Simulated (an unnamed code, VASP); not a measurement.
**Ga2Mo in VASP and in the unnamed code**

```
Ga Mo
1.0
     0.00000    3.69165    3.69165
     3.69165    0.00000    3.69165
     3.69165    3.69165    0.00000
Ga Mo
4 2
Direct
  0.62500 0.62500 0.62500
  0.12500 0.62500 0.62500
  0.62500 0.62500 0.12500
  0.62500 0.12500 0.62500
  0.00000 0.00000 0.00000
  0.25000 0.25000 0.25000
```

Alike in both runs: task relaxation of cell and atoms; functional PBE; k mesh 4 × 4 × 4; occupations gaussian, width 0.1 eV; no spin polarisation.

```csv
,VASP,unnamed code
version,VASP 6.6.1,unnamed code
potentials or method,"VASP PAW PBE potentials, release 64 (Ga_d, Mo_sv)","scalar-relativistic, plane waves, PAW"
plane-wave cutoff (eV),600,420
valence electrons in the cell,80,80
```

|  | VASP | unnamed code | unnamed code less VASP |
| --- | --- | --- | --- |
| gap on the k mesh at the Fermi level, each at its own relaxed structure (eV) | none | none | - |
| relaxed volume (Å³/atom) | 15.12 | 15.07 | -0.051 |
| relaxed length of the cell vector where the two differ most in proportion (Å) | 5.043 | 5.038 | -0.0056 |

A gap of «none» marks a metal or a gap that the smearing closes.

The k mesh is coarse, so the values compare programs but aren't converged.

Time and hardware:

- unnamed code: 17 s of wall time on 1 thread of an Intel Xeon at 2.7 GHz, started by `dft run input.yaml --threads 1 --pin off --max-ram 2560MiB --backend cpu --events-out ev --progress --plain --runs-dir out`.

Each run was timed once on a shared host, so it is rough. The unnamed code's time covers its whole relaxation, of 5 steps. The unnamed code was a development build. These times show the scale of the cost.
